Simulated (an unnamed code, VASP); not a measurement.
ZnO: VASP beside the unnamed code

```xyz
4
Lattice="3.1065 0.0000 0.0000 -1.5532 2.6903 0.0000 0.0000 0.0000 5.4245" Properties=species:S:1:pos:R:3 pbc="T T T"
Zn    0.0000    1.7935    0.0100
Zn    1.5532    0.8968    2.7223
O     0.0000    1.7935    1.9400
O     1.5532    0.8968    4.6523
```

Alike in both runs: task single point; functional LDA; k mesh 12 × 12 × 6; occupations gaussian, width 0.05 eV; no spin polarisation.

|  | VASP | unnamed code |
| --- | --- | --- |
| version | VASP 6.6.1 | unnamed code |
| potentials or method | VASP PAW LDA potentials, release 64 (Zn, O), cutoff 520 eV | scalar-relativistic, plane waves, PAW |
| valence electrons in the cell | 36 | 36 |

```csv
,VASP,unnamed code,unnamed code less VASP
gap on the k mesh at the Fermi level (eV),0.69,0.68,-0.011
least direct gap on the mesh (eV),0.69,0.68,-0.011
pressure (GPa),0.2,-1.1,-1.24
"traceless stress, the component that is largest in VASP (GPa)",-5.24,-5.32,-0.086
rms of the force components (eV/Å),0.105,0.109,+0.0041
```

LDA's correlation is that of Perdew and Zunger in VASP and of Perdew and Wang (1992) in the unnamed code. Atom by atom the forces differ by 0.004 eV/Å (rms over components).

Cost of the runs:

- unnamed code: 24 s of wall time on 1 thread of an Arm Neoverse N1, started by `dft run input.yaml --threads 1 --pin off --max-ram 2048MiB --backend cpu --events-out ev --progress --plain --runs-dir out`.

Each run was timed once on a host shared with other jobs, which can slow it. A run may also have computed things that aren't shown. The unnamed code was a development build. These times show the scale of the cost.
